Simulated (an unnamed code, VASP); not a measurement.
# Two plane-wave programs on Nb2Te6Mo

```
Nb Te Mo
1.0
     3.61850    0.00000    0.00000
    -1.80925    3.13371    0.00000
     0.00000    0.00000   22.82169
Nb Te Mo
2 6 1
Direct
  0.00000 0.00000 0.33230
  0.00000 0.00000 0.66770
  0.66667 0.33333 0.25015
  0.66667 0.33333 0.58543
  0.66667 0.33333 0.92062
  0.33333 0.66667 0.07938
  0.33333 0.66667 0.41457
  0.33333 0.66667 0.74985
  0.00000 0.00000 0.00000
```

Alike in both runs: functional PBE; k mesh 6 × 6 × 1; occupations gaussian, width 0.1 eV; no spin polarisation.

The unnamed code relaxed the structure, and its values are those at the end. VASP's run is a single point on that final structure, the one shown.

|  | VASP | unnamed code |
| --- | --- | --- |
| version | VASP 6.6.1 | unnamed code |
| potentials or method | VASP PAW PBE potentials, release 64 (Nb_sv, Te, Mo_sv) | scalar-relativistic, plane waves, PAW |
| plane-wave cutoff (eV) | 520 | 420 |
| valence electrons in the cell | 76 | 136 |

|  | VASP | unnamed code | unnamed code less VASP |
| --- | --- | --- | --- |
| gap on the k mesh at the Fermi level (eV) | none | none | - |
| pressure (GPa) | -0.1 | 0.0 | +0.06 |
| rms of the force components (eV/Å) | 0.005 | 0.002 | -0.0036 |

A gap of «none» marks a metal or a gap that the smearing closes. VASP's potentials hold 76 valence electrons a cell and the unnamed code's 136, so a difference there can come from the potentials and not from the codes.

Neither program's run includes spin-orbit coupling.

Run times:

- unnamed code: 151 s of wall time on 1 thread of an Intel Xeon at 2.5 GHz (Skylake/Cascade Lake), started by `dft run input.yaml --threads 1 --pin off --max-ram 2560MiB --backend cpu --events-out ev --progress --plain --runs-dir out`.

Each time is that of a single run on a host shared with other jobs, which can slow it. The unnamed code's time covers its whole relaxation, of 7 steps. The unnamed code was a development build. These times show the scale of the cost.
